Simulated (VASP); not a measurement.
# LiHF2 (C2/m) in VASP: notebook

LiHF2 is run at these levels: LDA; tasks: single point.

All numbers are computed with VASP 6.6.1; they aren't measurements. Logs are shortened: lines on timing, memory, paths and dates and some standing lists are left out, and cuts for length are marked.

### Step 1. The cell of the first run

It takes space group C2/m (No. 12, monoclinic). The conventional cell has a = 4.995 Å, b = 2.885 Å, c = 4.655 Å, α = 90.00°, β = 111.56°, γ = 90.00°. Within 2.6 Å of Li (site symmetry 2/m) lie 6 F at 1.96 Å. H (site symmetry 2/m) has 2 F at 1.14 Å within 1.5 Å. F (site symmetry m) has 1 H at 1.14 Å within 1.5 Å.

### Step 2. Single point, LDA

INCAR

```
PREC = Accurate ; ENCUT = 520
EDIFF = 1E-6 ; ISMEAR = 0
SIGMA = 0.05 ; LREAL = False
LASPH = True ; NELM = 100
ALGO = Normal ; ISIF = 2
LWAVE = False ; LCHARG = False
GGA = CA ; NBANDS = 17
```

KPOINTS

```
regular mesh
0
Gamma
  10 10 6
```

POSCAR

```
LiHF2
1.0
    2.4860430577     -1.4422541094     -0.2374651971
    2.4860430577      1.4422541094     -0.2374651971
   -2.8576321075      0.0000000000      4.6222088918
Li H F
1 1 2
Direct
    0.0000000000      0.0000000000      0.0000000000
    0.0000000000      0.0000000000      0.5000000000
    0.1772074550      0.1772074550      0.7624074440
    0.8227925450      0.8227925450      0.2375925560
```

Potentials or basis: VASP PAW LDA potentials, release 64 (Li_sv, H, F).

Started as:

```console
$ cat potpaw_LDA.64/Li_sv/POTCAR potpaw_LDA.64/H/POTCAR potpaw_LDA.64/F/POTCAR > POTCAR
$ mpirun -np 1 vasp_std > vasp.out
```

OUTCAR:

```text
PREC = Accurate
   ENCUT = 520
   EDIFF = 1E-6
   ISMEAR = 0
   LREAL = False
   LASPH = True
   NELM = 100
   ISIF = 2
   GGA = CA

 ion  position               nearest neighbor table
   1  0.000  0.000  0.000-   4 1.96   4 1.96   3 1.96   3 1.96   3 1.96   4 1.96
   2  0.000  0.000  0.500-   3 1.14   4 1.14
   3  0.177  0.177  0.762-   2 1.14   1 1.96   1 1.96   1 1.96
   4  0.823  0.823  0.238-   2 1.14   1 1.96   1 1.96   1 1.96

  Warning from LATTYP: Got some problem with cell dimensions!
  Tried to take original basis but could not verify dimensions!
  LATTYP: Found a base centered monoclinic cell.
 ALAT       =     4.9947171310
 B/A-ratio  =     0.5775118276
 C/A-ratio  =     0.9320236272
 COS(beta)  =    -0.3674439595

  Lattice vectors:

 A1 = (  -2.4860430577,   1.4422541094,   0.2374651971)
 A2 = (  -2.4860430577,  -1.4422541094,   0.2374651971)
 A3 = (   2.1144540079,   0.0000000000,   4.1472784976)

Analysis of symmetry for initial positions (statically):
=====================================================================
 Subroutine PRICEL returns:
 Original cell was already a primitive cell.

 Routine SETGRP: Setting up the symmetry group for a
 base centered monoclinic supercell.

 Subroutine GETGRP returns: Found  4 space group operations
 (whereof  4 operations were pure point group operations)
 out of a pool of  4 trial point group operations.

The static configuration has the point symmetry C_2h.

Analysis of symmetry for dynamics (positions and initial velocities):
=====================================================================
 Subroutine PRICEL returns:
 Original cell was already a primitive cell.

 Routine SETGRP: Setting up the symmetry group for a
 base centered monoclinic supercell.

 Subroutine GETGRP returns: Found  4 space group operations
 (whereof  4 operations were pure point group operations)
 out of a pool of  4 trial point group operations.

The dynamic configuration has the point symmetry C_2h.

 Subroutine INISYM returns: Found  4 space group operations
 (whereof  4 operations are pure point group operations),
 and found     1 'primitive' translations

----------------------------------------------------------------------------------------

                                     Primitive cell

  volume of cell :      31.1885
[... 92 lines left out ...]
   NELM   =    100;   NELMIN=  2; NELMDL= -5     # of ELM steps
   EDIFF  = 0.1E-05   stopping-criterion for ELM
   LREAL  =      F    real-space projection
   EDIFFG = 0.1E-04   stopping-criterion for IOM
   NSW    =      0    number of steps for IOM
   IBRION =     -1    ionic relax: 0-MD 1-quasi-New 2-CG
   NFREE  =      0    steps in history (QN), initial steepest desc. (CG)
   ISIF   =      2    stress and relaxation
   ISYM   =      2    0-nonsym 1-usesym 2-fastsym
   POTIM  = 0.5000    time-step for ionic-motion
   TEBEG  =    0.0;   TEEND  =   0.0 temperature during run
   PSTRESS=    0.0 pullay stress
   NELECT =      18.0000    total number of electrons
   NUPDOWN=      -1.0000    fix difference up-down
   EMIN   =  10.00;   EMAX   =-10.00  energy-range for DOS
   EFERMI =   0.00;   METHOD = LEGACY
   ISMEAR =     0;   SIGMA  =   0.05  broadening in eV -4-tet -1-fermi 0-gaus
   EFERMI_NEDOS =   21; number of points for ismear=-14 and -15
   IALGO  =     38    algorithm
   IMIX   =      4    mixing-type and parameters
     AMIX     =   0.40;   BMIX     =  1.00
     AMIX_MAG =   1.60;   BMIX_MAG =  1.00
  volume/ion in A,a.u.               =       7.80        52.62
  Fermi-wavevector in a.u.,A,eV,Ry     =   1.363015  2.575725 25.277050  1.857811
  Thomas-Fermi vector in A             =   2.489455
   LORBIT       =      0    0 simple, 1 ext, 2 COOP (PROOUT), +10 PAW based schemes
   GGA     = CA    functional components
   LHFCALC =     F    Hartree Fock is set to
   AEXX    =    0.0000 exact exchange contribution
   IVDW    =     0    specifies the selected vdW correction
   LEPSILON=     F    determine dielectric tensor
   LRPA    =     F    only Hartree local field effects (RPA)
 non-spin polarized calculation
 Gauss-broadening in eV      SIGMA  =   0.05
  energy-cutoff  :      520.00
  volume of cell :       31.19
 maximum number of plane-waves:       864
 NGX is ok and might be reduce to    24
   NGX = 11   NGY = 11   NGZ = 21

 number of electron      18.0000013 magnetization

 Free energy of the ion-electron system (eV)
  ---------------------------------------------------
  ext. energy  EPLUGINS =         0.00000000
  ---------------------------------------------------
  free energy    TOTEN  =       -19.81983922 eV

  energy without entropy =      -19.81983922  energy(sigma->0) =      -19.81983922

 E-fermi :  -2.2576     XC(G=0): -10.1933

 val. band max:       -2.6481931545   @ k =  -0.0000  -0.0000   0.5000
 cond. band min:       5.5717024352   @ k =   0.0000   0.0000   0.0000
 fundamental gap:      8.2198955897
 Fermi energy:        -2.2575626753

 k-point     1 :       0.0000    0.0000    0.0000
  band No.  band energies     occupation
      1     -41.8768      2.00000
      2     -23.5304      2.00000
      3     -21.9653      2.00000
      4      -8.5725      2.00000
      5      -3.0475      2.00000
      6      -3.0468      2.00000
[... 457 lines left out ...]
      4      -7.4530      2.00000
      5      -4.8953      2.00000
      6      -4.6717      2.00000
[... 9 lines left out ...]
     16      17.7983      0.00000
     17      19.6766      0.00000

 [... further k-points ...]

------------------------ aborting loop because EDIFF is reached ----------------------------------------

  FORCE on cell =-STRESS in cart. coord.  units (eV):
  Direction    XX          YY          ZZ          XY          YZ          ZX
  --------------------------------------------------------------------------------------
  -------------------------------------------------------------------------------------
  Total       -0.0949289     -0.0984181      0.1703342      0.0000000      0.0000000      0.0221658
  in kB       -4.8765687     -5.0558118      8.7501921      0.0000000      0.0000000      1.1386727
  external PRESSURE =      -0.3940628 kB  Pullay stress =       0.0000000 kB

 VOLUME and BASIS-vectors are now :
 -----------------------------------------------------------------------------
  energy-cutoff  :      520.00
  volume of cell :       31.19
      direct lattice vectors                 reciprocal lattice vectors
     2.486043058 -1.442254109 -0.237465197     0.213745303 -0.346679546  0.132145789
     2.486043058  1.442254109 -0.237465197     0.213745303  0.346679546  0.132145789
    -2.857632108  0.000000000  4.622208892     0.021962257  0.000000000  0.229924713

 POSITION                                       TOTAL-FORCE (eV/Angst)
 -----------------------------------------------------------------------------------
      0.00000      0.00000      0.00000         0.000000      0.000000     -0.000000
     -1.42882      0.00000      2.31110         0.000000     -0.000000     -0.000000
     -1.29759      0.00000      3.43985         0.010936     -0.000000      0.095333
      3.41204      0.00000      0.70743        -0.010936     -0.000000     -0.095333
 -----------------------------------------------------------------------------------
    total drift:                                0.000000      0.000000     -0.000000

  FREE ENERGIE OF THE ION-ELECTRON SYSTEM (eV)
  ---------------------------------------------------
  free  energy   TOTEN  =       -19.8198392171 eV

  energy  without entropy=      -19.8198392171  energy(sigma->0) =      -19.81983922
```

stdout:

```text
POSCAR found type information on POSCAR LiH F
 POSCAR found :  3 types and       4 ions
 scaLAPACK will be used
 LDA part: xc-table for (Slater(with rela. corr.)+CA(PZ))
 , standard interpolation
 POSCAR, INCAR and KPOINTS ok, starting setup
 FFT: planning ... GRIDC
 FFT: planning ... GRID_SOFT
 FFT: planning ... GRID
 WAVECAR not read
 entering main loop
```

Run time: 51 s. Hardware: 1 thread of Intel Xeon Platinum 8375C at 2.90GHz (Ice Lake), shared host; peak memory 0.19 GiB.

Results:

- Free energy: -19.8198 eV
- Largest force: 0.096 eV/Å
- Band gap on the k mesh: 8.22 eV, indirect (least direct gap 8.44 eV)

Forces on the atoms (eV/Å):
```
Li   0.000  0.000  0.000
H    0.000  0.000  0.000
F    0.011  0.000  0.095
F   -0.011  0.000 -0.095
```

Levels at points of the mesh, in eV from the valence-band top:
| k point | band 7 | band 8 | band 9 | band 10 | band 11 | band 12 |
| --- | --- | --- | --- | --- | --- | --- |
| (0.00, 0.00, 0.00) | -0.32 | -0.22 | -0.22 | 8.22 | 12.96 | 17.24 |
| (0.50, 0.00, 0.00) | -1.27 | -1.20 | -0.16 | 13.55 | 14.20 | 14.35 |
| (0.50, 0.50, 0.00) | -1.27 | -1.18 | -0.17 | 13.49 | 14.20 | 14.37 |
| (0.00, 0.00, 0.50) | -0.61 | 0.00 | 0.00 | 9.07 | 12.67 | 15.81 |
| (0.50, 0.00, 0.50) | -0.84 | -0.65 | -0.58 | 11.70 | 13.64 | 16.49 |
| (0.50, 0.50, 0.50) | -0.84 | -0.65 | -0.59 | 11.74 | 13.64 | 16.53 |

Caveat: the cutoff is under 1.25 times the usual one of these potentials, so pressure, stress and relaxed cells hold a basis-set (Pulay) error. A k mesh can miss the band edges.

### Step 3. Single point, LDA

INCAR

```
ALGO = Normal
EDIFF = 1E-6
ENCUT = 520
ISIF = 2
ISMEAR = 0
LASPH = True
LCHARG = False
LREAL = False
LWAVE = False
NBANDS = 17
NELM = 100
PREC = Accurate
SIGMA = 0.02
```

KPOINTS

```
k-points
0
Gamma
  10 10 6
```

POSCAR is that of step 2.

Potentials or basis: VASP PAW LDA potentials, release 64 (Li_sv, H, F).

Started as:

```console
$ cat potpaw_LDA.64/Li_sv/POTCAR potpaw_LDA.64/H/POTCAR potpaw_LDA.64/F/POTCAR > POTCAR
$ mpirun -np 1 vasp_std > vasp.out
```

OUTCAR:

```text
EDIFF = 1E-6
   ENCUT = 520
   ISIF = 2
   ISMEAR = 0
   LASPH = True
   LREAL = False
   NELM = 100
   PREC = Accurate

 ion  position               nearest neighbor table
   1  0.000  0.000  0.000-   4 1.96   4 1.96   3 1.96   3 1.96   3 1.96   4 1.96
   2  0.000  0.000  0.500-   3 1.14   4 1.14
   3  0.177  0.177  0.762-   2 1.14   1 1.96   1 1.96   1 1.96
   4  0.823  0.823  0.238-   2 1.14   1 1.96   1 1.96   1 1.96

  Warning from LATTYP: Got some problem with cell dimensions!
  Tried to take original basis but could not verify dimensions!
  LATTYP: Found a base centered monoclinic cell.
 ALAT       =     4.9947171310
 B/A-ratio  =     0.5775118276
 C/A-ratio  =     0.9320236272
 COS(beta)  =    -0.3674439595

  Lattice vectors:

 A1 = (  -2.4860430577,   1.4422541094,   0.2374651971)
 A2 = (  -2.4860430577,  -1.4422541094,   0.2374651971)
 A3 = (   2.1144540079,   0.0000000000,   4.1472784976)

Analysis of symmetry for initial positions (statically):
=====================================================================
 Subroutine PRICEL returns:
 Original cell was already a primitive cell.
[... 178 lines left out ...]
 cond. band min:       5.5717024352   @ k =   0.0000   0.0000   0.0000
 fundamental gap:      8.2198955897
 Fermi energy:        -2.4657858333

 k-point     1 :       0.0000    0.0000    0.0000
  band No.  band energies     occupation
      1     -41.8768      2.00000
      2     -23.5304      2.00000
      3     -21.9653      2.00000
      4      -8.5725      2.00000
      5      -3.0475      2.00000
      6      -3.0468      2.00000
[... 457 lines left out ...]
      4      -7.4530      2.00000
      5      -4.8953      2.00000
      6      -4.6717      2.00000
[... 9 lines left out ...]
     16      17.7983      0.00000
     17      19.6766      0.00000

 [... further k-points ...]

------------------------ aborting loop because EDIFF is reached ----------------------------------------

  FORCE on cell =-STRESS in cart. coord.  units (eV):
  Direction    XX          YY          ZZ          XY          YZ          ZX
  --------------------------------------------------------------------------------------
  -------------------------------------------------------------------------------------
  Total       -0.0949289     -0.0984181      0.1703342      0.0000000      0.0000000      0.0221658
  in kB       -4.8765686     -5.0558121      8.7501921      0.0000000      0.0000000      1.1386726
  external PRESSURE =      -0.3940629 kB  Pullay stress =       0.0000000 kB

 VOLUME and BASIS-vectors are now :
 -----------------------------------------------------------------------------
  energy-cutoff  :      520.00
  volume of cell :       31.19
      direct lattice vectors                 reciprocal lattice vectors
     2.486043058 -1.442254109 -0.237465197     0.213745303 -0.346679546  0.132145789
     2.486043058  1.442254109 -0.237465197     0.213745303  0.346679546  0.132145789
    -2.857632108  0.000000000  4.622208892     0.021962257  0.000000000  0.229924713

 POSITION                                       TOTAL-FORCE (eV/Angst)
 -----------------------------------------------------------------------------------
      0.00000      0.00000      0.00000         0.000000      0.000000      0.000000
     -1.42882      0.00000      2.31110         0.000000      0.000000      0.000000
     -1.29759      0.00000      3.43985         0.010936      0.000000      0.095333
      3.41204      0.00000      0.70743        -0.010936      0.000000     -0.095333
 -----------------------------------------------------------------------------------
    total drift:                                0.000000      0.000000     -0.000000

  FREE ENERGIE OF THE ION-ELECTRON SYSTEM (eV)
  ---------------------------------------------------
  free  energy   TOTEN  =       -19.8198392171 eV

  energy  without entropy=      -19.8198392171  energy(sigma->0) =      -19.81983922
```

OSZICAR:

```text
N       E                     dE             d eps       ncg     rms          rms(c)
DAV:   1     0.771244320975E+02    0.77124E+02   -0.96567E+03  5896   0.106E+03
DAV:   2    -0.174849332003E+02   -0.94609E+02   -0.92316E+02  7529   0.251E+02
DAV:   3    -0.209471656128E+02   -0.34622E+01   -0.34440E+01  7316   0.431E+01
DAV:   4    -0.210279551307E+02   -0.80790E-01   -0.80731E-01  6689   0.705E+00
DAV:   5    -0.210301176447E+02   -0.21625E-02   -0.21624E-02  6980   0.943E-01    0.622E+00
DAV:   6    -0.199115253403E+02    0.11186E+01   -0.20434E+00  6011   0.130E+01    0.200E+00
DAV:   7    -0.198456590346E+02    0.65866E-01   -0.89688E-02  7514   0.269E+00    0.124E+00
DAV:   8    -0.198197187894E+02    0.25940E-01   -0.43010E-02  7225   0.212E+00    0.162E-01
DAV:   9    -0.198197924116E+02   -0.73622E-04   -0.40259E-03  6381   0.545E-01    0.766E-02
DAV:  10    -0.198198286120E+02   -0.36200E-04   -0.17116E-04  6913   0.139E-01    0.207E-02
DAV:  11    -0.198198383242E+02   -0.97122E-05   -0.39504E-05  7500   0.514E-02    0.136E-02
DAV:  12    -0.198198392171E+02   -0.89283E-06   -0.55320E-06  6509   0.200E-02
   1 F= -.19819839E+02 E0= -.19819839E+02  d E =-.591669E-40
```

Wall time 55 s (1 thread of Intel Xeon Platinum 8375C at 2.90GHz (Ice Lake), shared host); peak memory 0.19 GiB.

Results:

- Free energy: -19.8198 eV
- Largest force: 0.096 eV/Å
- Band gap on the k mesh: 8.22 eV, indirect (least direct gap 8.44 eV)

Forces in eV/Å, atoms in the order of the input:
```
Li   0.000  0.000  0.000
H    0.000  0.000  0.000
F    0.011  0.000  0.095
F   -0.011  0.000 -0.095
```

Levels at points of the mesh, in eV from the valence-band top:
```tsv
k point	band 6	band 7	band 8	band 9	band 10	band 11	band 12	band 13
(0.00, 0.00, 0.00)	-0.40	-0.32	-0.22	-0.22	8.22	12.96	17.24	18.66
(0.50, 0.00, 0.00)	-1.75	-1.27	-1.20	-0.16	13.55	14.20	14.35	16.44
(0.50, 0.50, 0.00)	-1.70	-1.27	-1.18	-0.17	13.49	14.20	14.37	16.40
(0.00, 0.00, 0.50)	-0.61	-0.61	0.00	0.00	9.07	12.67	15.81	19.91
(0.50, 0.00, 0.50)	-1.66	-0.84	-0.65	-0.58	11.70	13.64	16.49	18.21
(0.50, 0.50, 0.50)	-1.71	-0.84	-0.65	-0.59	11.74	13.64	16.53	18.19
```

Caveat: the cutoff is under 1.25 times the usual one of these potentials, so pressure, stress and relaxed cells hold a basis-set (Pulay) error. A k mesh can miss the band edges.
